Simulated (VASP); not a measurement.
A run of VASP 6.6.1:

Contents of POSCAR:

```
Si
1.0
    3.8589853015      0.0000000000      0.0000000000
   -1.9294926508      3.3419793039      0.0000000000
    0.0000000000      0.0000000000     12.6760053964
Si
8
Direct
    0.0000000000      0.0000000000      0.0005003176
    0.3333333333      0.6666666667      0.2496538929
    0.0000000000      0.0000000000      0.5005003176
    0.6666666667      0.3333333333      0.7496538929
    0.0000000000      0.0000000000      0.1869996824
    0.3333333333      0.6666666667      0.4378461071
    0.0000000000      0.0000000000      0.6869996824
    0.6666666667      0.3333333333      0.9378461071
```

The input INCAR.step1:

```
SYSTEM = Si
  PREC = Accurate
  ENCUT = 600
  ISMEAR = -1
  SIGMA = 0.02
  LREAL = .FALSE.
  LASPH = .TRUE.
  NELM = 100
  GGA = PE
  ALGO = Normal
  EDIFF = 1E-4
  LWAVE = .TRUE.
  LCHARG = .FALSE.
```

File INCAR.step2:

```
SYSTEM = Si
  PREC = Accurate
  ENCUT = 600
  EDIFF = 1E-6
  ISMEAR = -1
  SIGMA = 0.02
  LREAL = .FALSE.
  LASPH = .TRUE.
  NELM = 100
  ALGO = Normal
  ISIF = 3
  LWAVE = .FALSE.
  LCHARG = .FALSE.
  METAGGA = R2SCAN
  LMIXTAU = .TRUE.
  IBRION = 2
  NSW = 80
  EDIFFG = -0.005
  ISTART = 1
```

The input KPOINTS:

```
regular mesh
0
G
  12 12 2
  0 0 0
```

Potentials or basis: VASP PAW PBE potentials, release 64 (Si).

The run is started by

```bash
$ cat potpaw_PBE.64/Si/POTCAR > POTCAR
$ cp INCAR.step1 INCAR
$ mpirun -np 1 vasp_std > vasp.out
$ cp INCAR.step2 INCAR
$ mpirun -np 1 vasp_std > vasp.out
```

Hardware: 1 thread of Oxide Virtual Turin-like Processor, with other jobs on the host.

Task: How long does it take, and how much memory?

Result: Wall time 47 min on 1 thread of Oxide Virtual Turin-like Processor (shared host), peak memory 0.38 GiB. Counts: k points 38, ion steps 5.
